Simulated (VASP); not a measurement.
A run of VASP 6.6.1 is set up as follows.

INCAR

```
SYSTEM = BiPt
PREC = Accurate ; ENCUT = 430
EDIFF = 1E-8 ; ISMEAR = -1
SIGMA = 0.05 ; LREAL = .FALSE.
LASPH = .TRUE. ; NELM = 120
ALGO = Normal ; ISIF = 2
LWAVE = .FALSE. ; LCHARG = .FALSE.
GGA = CA ; LEFG = .TRUE.
NBANDS = 41 ; GGA_COMPAT = .FALSE.
```

KPOINTS

```
regular mesh
0
G
  9 9 6
  0 0 0
```

File POSCAR:

```
BiPt
1.0
    4.3435771585      0.0000000000      0.0000000000
   -2.1717885793      3.7616481626      0.0000000000
    0.0000000000      0.0000000000      5.5263586755
Bi Pt
2 2
Direct
    0.3333333333      0.6666666667      0.2500000000
    0.6666666667      0.3333333333      0.7500000000
    0.0000000000      0.0000000000      0.0000000000
    0.0000000000      0.0000000000      0.5000000000
```

Potentials or basis: VASP PAW LDA potentials, release 64 (Bi_d, Pt_sv_GW).

Command:

```bash
$ cat potpaw_LDA.64/Bi_d/POTCAR potpaw_LDA.64/Pt_sv_GW/POTCAR > POTCAR
$ mpirun -np 1 vasp_std > vasp.out
```

Question: What does it give for the pressure?

Answer: -3.7 GPa.

Question: What does it give for the band gap on the k mesh?

Answer: Zero (bands 33 and 34 overlap by 3.91 eV).

Electric field gradients, principal values (V/Å²):
```
atom   least  middle  greatest (by size)
1 Bi  -5.796  -5.797              11.593
2 Bi  -5.796  -5.797              11.593
3 Pt  83.776  83.777            -167.553
4 Pt  83.776  83.777            -167.553
```

Caveat: the cell stands under tension; without QUAD_EFG the Cq values of the log hold for a quadrupole moment of 1 mb, not for the nuclei; spin-orbit coupling is left out, which moves the levels of the heavy elements.

The VASP run behind this (4 atoms in its input) took 94 s (wall time) on one MPI rank of AMD EPYC 9R45 (Zen 5). The host was shared with other jobs, which can slow a run.
